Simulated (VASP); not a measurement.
# MnO2 (P-3m1) in VASP: a series of runs

The runs below take MnO2 through single point, with LDA+U.

All numbers are computed with VASP 6.6.1; they aren't measurements. Logs are shortened: lines on timing, memory, paths and dates and some standing lists are left out, and cuts for length are marked.

**1. The cell of the first run**

Symmetry: P-3m1, No. 164, trigonal system. The conventional cell has a = 2.857 Å, b = 2.857 Å, c = 4.601 Å, α = 90.00°, β = 90.00°, γ = 120.00°. Mn (site symmetry -3m) has 6 O at 1.90 Å within 2.5 Å. Within 2.6 Å of O (site symmetry 3m) lie 3 Mn at 1.90 Å and 3 O at 2.51 Å.

**2. Single point, LDA+U, collinear spin, ferromagnetic start**

Contents of INCAR:

```
PREC = Accurate ; ENCUT = 520
EDIFF = 1E-6 ; ISMEAR = -1
SIGMA = 0.03 ; LREAL = False
LASPH = True ; NELM = 150
ALGO = Normal ; ISIF = 2
LWAVE = False ; LCHARG = False
ISPIN = 2 ; MAGMOM = 4 0 0
LORBIT = 11 ; LMAXMIX = 4
LDAU = True ; LDAUTYPE = 2
LDAUL = 2 -1 ; LDAUU = 7 0
LDAUJ = 0 0 ; LDAUPRINT = 1
GGA = CA ; NBANDS = 24
```

Contents of KPOINTS:

```
regular mesh
0
Gamma
  11 11 6
```

Contents of POSCAR:

```
MnO2
1.0
    2.8565781804      0.0000000000      0.0000000000
   -1.4282890902      2.4738692722      0.0000000000
    0.0000000000      0.0000000000      4.6013740589
Mn O
1 2
Direct
    0.0000000000      0.0000000000      0.5000000000
    0.6666666667      0.3333333333      0.2937074300
    0.3333333333      0.6666666667      0.7062925700
```

Potentials or basis: VASP PAW LDA potentials, release 64 (Mn_pv, O).

Launch:

```
> cat potpaw_LDA.64/Mn_pv/POTCAR potpaw_LDA.64/O/POTCAR > POTCAR
> mpirun -np 1 vasp_std > vasp.out
```

OUTCAR:

```text
PREC = Accurate
   ENCUT = 520
   EDIFF = 1E-6
   ISMEAR = -1
   LREAL = False
   LASPH = True
   NELM = 150
   ISIF = 2
   ISPIN = 2
   LORBIT = 11
   GGA = CA

 ion  position               nearest neighbor table
   1  0.000  0.000  0.500-   2 1.90   3 1.90   2 1.90   3 1.90   2 1.90   3 1.90
   2  0.667  0.333  0.294-   1 1.90   1 1.90   1 1.90
   3  0.333  0.667  0.706-   1 1.90   1 1.90   1 1.90

  LATTYP: Found a hexagonal cell.
 ALAT       =     2.8565781804
 C/A-ratio  =     1.6107992739

  Lattice vectors:

 A1 = (   2.8565781804,   0.0000000000,   0.0000000000)
 A2 = (  -1.4282890902,   2.4738692722,   0.0000000000)
 A3 = (   0.0000000000,   0.0000000000,   4.6013740589)

Analysis of symmetry for initial positions (statically):
=====================================================================
 Subroutine PRICEL returns:
 Original cell was already a primitive cell.

 Routine SETGRP: Setting up the symmetry group for a
 hexagonal supercell.

 Subroutine GETGRP returns: Found 12 space group operations
 (whereof 12 operations were pure point group operations)
 out of a pool of 24 trial point group operations.

The static configuration has the point symmetry D_3d.

Analysis of symmetry for dynamics (positions and initial velocities):
=====================================================================
 Subroutine PRICEL returns:
 Original cell was already a primitive cell.

 Routine SETGRP: Setting up the symmetry group for a
 hexagonal supercell.

 Subroutine GETGRP returns: Found 12 space group operations
 (whereof 12 operations were pure point group operations)
 out of a pool of 24 trial point group operations.

The dynamic configuration has the point symmetry D_3d.

Analysis of structural, dynamic, and magnetic symmetry:
=====================================================================
 Subroutine PRICEL returns:
 Original cell was already a primitive cell.

 Routine SETGRP: Setting up the symmetry group for a
 hexagonal supercell.

 Subroutine GETGRP returns: Found 12 space group operations
 (whereof 12 operations were pure point group operations)
 out of a pool of 24 trial point group operations.

The overall configuration has the point symmetry D_3d.

 Subroutine INISYM returns: Found 12 space group operations
 (whereof 12 operations are pure point group operations),
 and found     1 'primitive' translations

----------------------------------------------------------------------------------------

                                     Primitive cell

  volume of cell :      32.5170

  direct lattice vectors                    reciprocal lattice vectors
     2.856578180  0.000000000  0.000000000     0.350069187  0.202112539  0.000000000
    -1.428289090  2.473869272  0.000000000     0.000000000  0.404225078  0.000000000
     0.000000000  0.000000000  4.601374059     0.000000000  0.000000000  0.217326387

  length of vectors
     2.856578180  2.856578180  4.601374059     0.404225078  0.404225078  0.217326387

  position of ions in fractional coordinates (direct lattice)
     0.000000000  0.000000000  0.500000000
     0.666666667  0.333333333  0.293707430
     0.333333333  0.666666667  0.706292570

  ion indices of the primitive-cell ions
   primitive index   ion index
                 1           1
                 2           2
                 3           3

----------------------------------------------------------------------------------------

 KPOINTS: regular mesh

[... 70 lines left out ...]
   NSW    =      0    number of steps for IOM
   IBRION =     -1    ionic relax: 0-MD 1-quasi-New 2-CG
   NFREE  =      0    steps in history (QN), initial steepest desc. (CG)
   ISIF   =      2    stress and relaxation
   ISYM   =      2    0-nonsym 1-usesym 2-fastsym
   POTIM  = 0.5000    time-step for ionic-motion
   TEBEG  =    0.0;   TEEND  =   0.0 temperature during run
   PSTRESS=    0.0 pullay stress
   NELECT =      25.0000    total number of electrons
   NUPDOWN=      -1.0000    fix difference up-down
   EMIN   =  10.00;   EMAX   =-10.00  energy-range for DOS
   EFERMI =   0.00;   METHOD = LEGACY
   ISMEAR =    -1;   SIGMA  =   0.03  broadening in eV -4-tet -1-fermi 0-gaus
   EFERMI_NEDOS =   21; number of points for ismear=-14 and -15
   IALGO  =     38    algorithm
   IMIX   =      4    mixing-type and parameters
     AMIX     =   0.40;   BMIX     =  1.00
     AMIX_MAG =   1.60;   BMIX_MAG =  1.00
  volume/ion in A,a.u.               =      10.84        73.15
  Fermi-wavevector in a.u.,A,eV,Ry     =   1.499747  2.834111 30.602787  2.249241
  Thomas-Fermi vector in A             =   2.611337
   LORBIT       =     11    0 simple, 1 ext, 2 COOP (PROOUT), +10 PAW based schemes
 LDA+U is selected, type is set to LDAUTYPE =  2
   angular momentum for each species LDAUL =     2   -1
   U (eV)           for each species LDAUU =   7.0  0.0
   J (eV)           for each species LDAUJ =   0.0  0.0
   GGA     = CA    functional components
   LHFCALC =     F    Hartree Fock is set to
   AEXX    =    0.0000 exact exchange contribution
   IVDW    =     0    specifies the selected vdW correction
   LEPSILON=     F    determine dielectric tensor
   LRPA    =     F    only Hartree local field effects (RPA)
 spin polarized calculation
  energy-cutoff  :      520.00
  volume of cell :       32.52
 maximum number of plane-waves:       890
 NGX is ok and might be reduce to    24

atom =   1  type =  1  l = 2

 onsite density matrix

spin component  1

  0.8165 -0.0000  0.0000  0.1819 -0.0000
 -0.0000  0.7575  0.0000 -0.0000  0.1819
  0.0000  0.0000  0.9692  0.0000  0.0000
  0.1819 -0.0000  0.0000  0.7575 -0.0000
 -0.0000  0.1819  0.0000 -0.0000  0.8165

spin component  2

  0.1736  0.0000  0.0000 -0.1118 -0.0000
  0.0000  0.1905 -0.0000  0.0000 -0.1118
  0.0000 -0.0000  0.0671 -0.0000  0.0000
 -0.1118  0.0000 -0.0000  0.1905 -0.0000
 -0.0000 -0.1118  0.0000 -0.0000  0.1736

 occupancies and eigenvectors

  o =  0.0671  v =  0.0000  0.0000  0.0000  0.0000  0.0000  0.0000  0.0000 -1.0000  0.0000  0.0000      0.0000  0.0000  0.0000  0.0000  0.0000  0.0000  0.0000  0.0000  0.0000  0.0000
  o =  0.0700  v =  0.0000  0.0000  0.0000  0.0000  0.0000 -0.7333 -0.0000 -0.0000 -0.6799 -0.0000      0.0000  0.0000  0.0000  0.0000  0.0000  0.0000  0.0000  0.0000  0.0000  0.0000
  o =  0.0700  v =  0.0000  0.0000  0.0000  0.0000  0.0000  0.0000 -0.6799 -0.0000  0.0000 -0.7333      0.0000  0.0000  0.0000  0.0000  0.0000  0.0000  0.0000  0.0000  0.0000  0.0000
  o =  0.2942  v =  0.0000  0.0000  0.0000  0.0000  0.0000 -0.6799  0.0000 -0.0000  0.7333 -0.0000      0.0000  0.0000  0.0000  0.0000  0.0000  0.0000  0.0000  0.0000  0.0000  0.0000
  o =  0.2942  v =  0.0000  0.0000  0.0000  0.0000  0.0000  0.0000  0.7333 -0.0000 -0.0000 -0.6799      0.0000  0.0000  0.0000  0.0000  0.0000  0.0000  0.0000  0.0000  0.0000  0.0000
  o =  0.6027  v =  0.6480  0.0000  0.0000 -0.7616 -0.0000  0.0000  0.0000  0.0000  0.0000  0.0000      0.0000  0.0000  0.0000  0.0000  0.0000  0.0000  0.0000  0.0000  0.0000  0.0000
  o =  0.6027  v = -0.0000  0.7616  0.0000  0.0000 -0.6480  0.0000  0.0000  0.0000  0.0000  0.0000      0.0000  0.0000  0.0000  0.0000  0.0000  0.0000  0.0000  0.0000  0.0000  0.0000
  o =  0.9692  v =  0.0000  0.0000 -1.0000  0.0000  0.0000  0.0000  0.0000  0.0000  0.0000  0.0000      0.0000  0.0000  0.0000  0.0000  0.0000  0.0000  0.0000  0.0000  0.0000  0.0000
  o =  0.9713  v =  0.7616 -0.0000 -0.0000  0.6480 -0.0000  0.0000  0.0000  0.0000  0.0000  0.0000      0.0000  0.0000  0.0000  0.0000  0.0000  0.0000  0.0000  0.0000  0.0000  0.0000
  o =  0.9713  v = -0.0000 -0.6480 -0.0000 -0.0000 -0.7616  0.0000  0.0000  0.0000  0.0000  0.0000      0.0000  0.0000  0.0000  0.0000  0.0000  0.0000  0.0000  0.0000  0.0000  0.0000

 number of electron      24.9999998 magnetization       3.0000251

 Free energy of the ion-electron system (eV)
  ---------------------------------------------------
  ext. energy  EPLUGINS =         0.00000000
  ---------------------------------------------------
  free energy    TOTEN  =       -21.48389654 eV

  energy without entropy =      -21.48389654  energy(sigma->0) =      -21.48389654

 E-fermi :   3.1933     XC(G=0): -11.4293

 val. band max:        2.4420194376   @ k =   0.1818   0.0000   0.0000
 cond. band min:       3.8413932782   @ k =   0.0000   0.2727   0.3333
 fundamental gap:      1.3993738406
 Fermi energy:         3.1933346926

 spin component 1

 k-point     1 :       0.0000    0.0000    0.0000
  band No.  band energies     occupation
      1     -47.2860      1.00000
      2     -47.2860      1.00000
      3     -47.2565      1.00000
      4     -16.2392      1.00000
      5     -13.6921      1.00000
      6      -4.8460      1.00000
[... 1289 lines left out ...]
     23      24.3445      0.00000
     24      26.0687      0.00000

 [... further k-points ...]

------------------------ aborting loop because EDIFF is reached ----------------------------------------

  FORCE on cell =-STRESS in cart. coord.  units (eV):
  Direction    XX          YY          ZZ          XY          YZ          ZX
  --------------------------------------------------------------------------------------
  -------------------------------------------------------------------------------------
  Total        0.8435259      0.8435259     -0.0282571      0.0000000     -0.0000000      0.0000000
  in kB       41.5622062     41.5622062     -1.3922838      0.0000000     -0.0000000      0.0000000
  external PRESSURE =      27.2440428 kB  Pullay stress =       0.0000000 kB

 VOLUME and BASIS-vectors are now :
 -----------------------------------------------------------------------------
  energy-cutoff  :      520.00
  volume of cell :       32.52
      direct lattice vectors                 reciprocal lattice vectors
     2.856578180  0.000000000  0.000000000     0.350069187  0.202112539  0.000000000
    -1.428289090  2.473869272  0.000000000     0.000000000  0.404225078  0.000000000
     0.000000000  0.000000000  4.601374059     0.000000000  0.000000000  0.217326387

 POSITION                                       TOTAL-FORCE (eV/Angst)
 -----------------------------------------------------------------------------------
      0.00000      0.00000      2.30069        -0.000000      0.000000      0.000000
      1.42829      0.82462      1.35146        -0.000000      0.000000     -0.104266
     -0.00000      1.64925      3.24992         0.000000     -0.000000      0.104266
 -----------------------------------------------------------------------------------
    total drift:                               -0.000000      0.000000      0.000000

  FREE ENERGIE OF THE ION-ELECTRON SYSTEM (eV)
  ---------------------------------------------------
  free  energy   TOTEN  =       -21.4838965406 eV

  energy  without entropy=      -21.4838965406  energy(sigma->0) =      -21.48389654

 total charge

# of ion       s       p       d       tot
------------------------------------------
    1        0.370   6.493   4.879  11.742
    2        1.572   3.413   0.000   4.985
    3        1.572   3.413   0.000   4.985
--------------------------------------------------
tot          3.514  13.319   4.879  21.712

 magnetization (x)

# of ion       s       p       d       tot
------------------------------------------
    1        0.029   0.039   3.318   3.386
    2        0.001  -0.191   0.000  -0.190
    3        0.001  -0.191   0.000  -0.190
--------------------------------------------------
tot          0.031  -0.342   3.318   3.007
```

Run time: 3.9 min. Hardware: 1 thread of Oxide Virtual Turin-like, shared host; peak memory 0.17 GiB.

What came out:

* Free energy: -21.4839 eV
* Pressure: 2.7 GPa
* Largest force: 0.104 eV/Å
* Band gap on the k mesh: 1.40 eV (least direct gap 1.61 eV)
* Net moment: 3.00 μB per cell
* Site moments: Mn +3.39; O -0.19 μB
* Valence electrons inside the program's atomic spheres: Mn 11.74; O 4.99

Forces on the atoms (eV/Å):
```
Mn   0.000  0.000  0.000
O    0.000  0.000 -0.104
O    0.000  0.000  0.104
```

Eigenvalues of the final occupation matrices:
```
    site  spin  trace               eigenvalues
site 1 d     1   4.12  0.60 0.60 0.97 0.97 0.97
site 1 d     2   0.80  0.07 0.07 0.07 0.29 0.29
```

Caveat: a cell with one magnetic atom can't hold antiferromagnetic order, which such compounds often take. A k mesh can miss the band edges.

**3. Single point, LDA+U, collinear spin, ferromagnetic start**

Contents of INCAR:

```
SYSTEM = MnO2
ALGO = Normal
EDIFF = 1E-6
ENCUT = 520
GGA = CA
ISIF = 2
ISMEAR = -1
ISPIN = 2
LASPH = .True.
LCHARG = .False.
LDAU = .True.
LDAUJ = 0 0
LDAUL = 2 -1
LDAUPRINT = 1
LDAUTYPE = 2
LDAUU = 7 0
LMAXMIX = 4
LORBIT = 11
LREAL = .False.
LWAVE = .False.
MAGMOM = 4 0 0
NBANDS = 24
NELM = 150
PREC = Accurate
SIGMA = 0.03
```

Contents of KPOINTS:

```
k-points
0
Gamma
  11 11 6
  0 0 0
```

POSCAR is that of step 2.

Potentials or basis: VASP PAW LDA potentials, release 64 (Mn_pv, O).

Launch:

```
> cat potpaw_LDA.64/Mn_pv/POTCAR potpaw_LDA.64/O/POTCAR > POTCAR
> mpirun -np 1 vasp_std > vasp.out
```

OUTCAR:

```text
SYSTEM = MnO2
   EDIFF = 1E-6
   ENCUT = 520
   GGA = CA
   ISIF = 2
   ISMEAR = -1
   ISPIN = 2
   LASPH = .True.
   LORBIT = 11
   LREAL = .False.
   NELM = 150
   PREC = Accurate

 ion  position               nearest neighbor table
   1  0.000  0.000  0.500-   2 1.90   3 1.90   2 1.90   3 1.90   2 1.90   3 1.90
   2  0.667  0.333  0.294-   1 1.90   1 1.90   1 1.90
   3  0.333  0.667  0.706-   1 1.90   1 1.90   1 1.90

  LATTYP: Found a hexagonal cell.
 ALAT       =     2.8565781804
 C/A-ratio  =     1.6107992739

  Lattice vectors:

[... 1554 lines left out ...]
  energy-cutoff  :      520.00
  volume of cell :       32.52
      direct lattice vectors                 reciprocal lattice vectors
     2.856578180  0.000000000  0.000000000     0.350069187  0.202112539  0.000000000
    -1.428289090  2.473869272  0.000000000     0.000000000  0.404225078  0.000000000
     0.000000000  0.000000000  4.601374059     0.000000000  0.000000000  0.217326387

 POSITION                                       TOTAL-FORCE (eV/Angst)
 -----------------------------------------------------------------------------------
      0.00000      0.00000      2.30069        -0.000000      0.000000      0.000000
      1.42829      0.82462      1.35146        -0.000000      0.000000     -0.104266
     -0.00000      1.64925      3.24992         0.000000     -0.000000      0.104266
 -----------------------------------------------------------------------------------
    total drift:                               -0.000000      0.000000      0.000000

  FREE ENERGIE OF THE ION-ELECTRON SYSTEM (eV)
  ---------------------------------------------------
  free  energy   TOTEN  =       -21.4838965406 eV

  energy  without entropy=      -21.4838965406  energy(sigma->0) =      -21.48389654

 total charge

# of ion       s       p       d       tot
------------------------------------------
    1        0.370   6.493   4.879  11.742
    2        1.572   3.413   0.000   4.985
    3        1.572   3.413   0.000   4.985
--------------------------------------------------
tot          3.514  13.319   4.879  21.712

 magnetization (x)

# of ion       s       p       d       tot
------------------------------------------
    1        0.029   0.039   3.318   3.386
    2        0.001  -0.191   0.000  -0.190
    3        0.001  -0.191   0.000  -0.190
--------------------------------------------------
tot          0.031  -0.342   3.318   3.007
```

Wall time 3.8 min (1 thread of Oxide Virtual Turin-like, shared host); peak memory 0.18 GiB.

Results:

- Free energy: -21.4839 eV
- Pressure: 2.7 GPa
- Largest force: 0.104 eV/Å
- Band gap on the k mesh: 1.40 eV (least direct gap 1.61 eV)
- Net moment: 3.00 μB per cell
- Site moments: Mn +3.39; O -0.19 μB
- Valence electrons inside the program's atomic spheres: Mn 11.74; O 4.99

Forces in eV/Å, atoms in the order of the input:
```
Mn   0.000  0.000  0.000
O    0.000  0.000 -0.104
O    0.000  0.000  0.104
```

Eigenvalues of the final occupation matrices:
```csv
site,spin,trace,eigenvalues
site 1 d,1,4.12,0.60 0.60 0.97 0.97 0.97
site 1 d,2,0.80,0.07 0.07 0.07 0.29 0.29
```

Caveat: a cell with one magnetic atom can't hold antiferromagnetic order, which such compounds often take.

**4. Single point, LDA+U, collinear spin, ferromagnetic start**

Contents of INCAR:

```
SYSTEM = MnO2
  PREC = Accurate
  ENCUT = 520
  EDIFF = 1E-6
  ISMEAR = -1
  SIGMA = 0.03
  LREAL = .False.
  LASPH = .True.
  NELM = 150
  ALGO = Normal
  ISIF = 2
  LWAVE = .False.
  LCHARG = .False.
  ISPIN = 2
  MAGMOM = 4 0 0
  LORBIT = 11
  LMAXMIX = 4
  LDAU = .True.
  LDAUTYPE = 1
  LDAUL = 2 -1
  LDAUU = 5.4 0
  LDAUJ = 0.9 0
  LDAUPRINT = 1
  GGA = CA
  NBANDS = 24
```

Contents of KPOINTS:

```
regular mesh
0
Gamma
  11 11 6
  0 0 0
```

POSCAR is that of step 3.

Launch:

```
> cat potpaw_LDA.64/Mn_pv/POTCAR potpaw_LDA.64/O/POTCAR > POTCAR
> mpirun -np 1 vasp_std > vasp.out
```

Wall time 3.7 min (1 thread of Oxide Virtual Turin-like, shared host); peak memory 0.18 GiB.

The run converged. Its results:

| Property | Result |
| --- | --- |
| Free energy | -23.2339 eV |
| Pressure | -3.5 GPa |
| Largest force | 0.227 eV/Å |
| Band gap on the k mesh | 2.11 eV (least direct gap 2.27 eV) |
| Net moment | 3.00 μB per cell |
| Site moments | Mn +3.00; O -0.03 μB |
| Valence electrons inside the program's atomic spheres | Mn 11.75; O 4.98 |

Forces in eV/Å, atoms in the order of the input:
```
Mn   0.000  0.000  0.000
O    0.000  0.000  0.227
O    0.000  0.000 -0.227
```

Levels at points of the mesh, in eV from the valence-band top:
Spin up:
```
           k point  band 12  band 13  band 14  band 15  band 16  band 17
(0.00, 0.00, 0.00)    -0.61    -0.61    -0.30     3.49     3.49     7.68
(0.00, 0.00, 0.50)    -0.65    -0.65    -0.34     3.54     3.54     9.78
```
Spin down:
```tsv
k point	band 7	band 8	band 9	band 10	band 11	band 12	band 13	band 14	band 15	band 16
(0.00, 0.00, 0.00)	-4.27	-4.27	-0.61	-0.61	-0.28	2.80	2.80	4.31	5.04	5.04
(0.00, 0.00, 0.50)	-4.25	-3.51	-1.68	-0.65	-0.65	2.79	2.79	4.38	5.08	5.08
```

Eigenvalues of the final occupation matrices:
```csv
site,spin,trace,eigenvalues
site 1 d,1,3.94,0.52 0.52 0.97 0.97 0.97
site 1 d,2,0.99,0.09 0.09 0.09 0.36 0.36
```

Caveat: the cell stands under tension; a cell with one magnetic atom can't hold antiferromagnetic order, which such compounds often take.

[end of part 1 of 2]
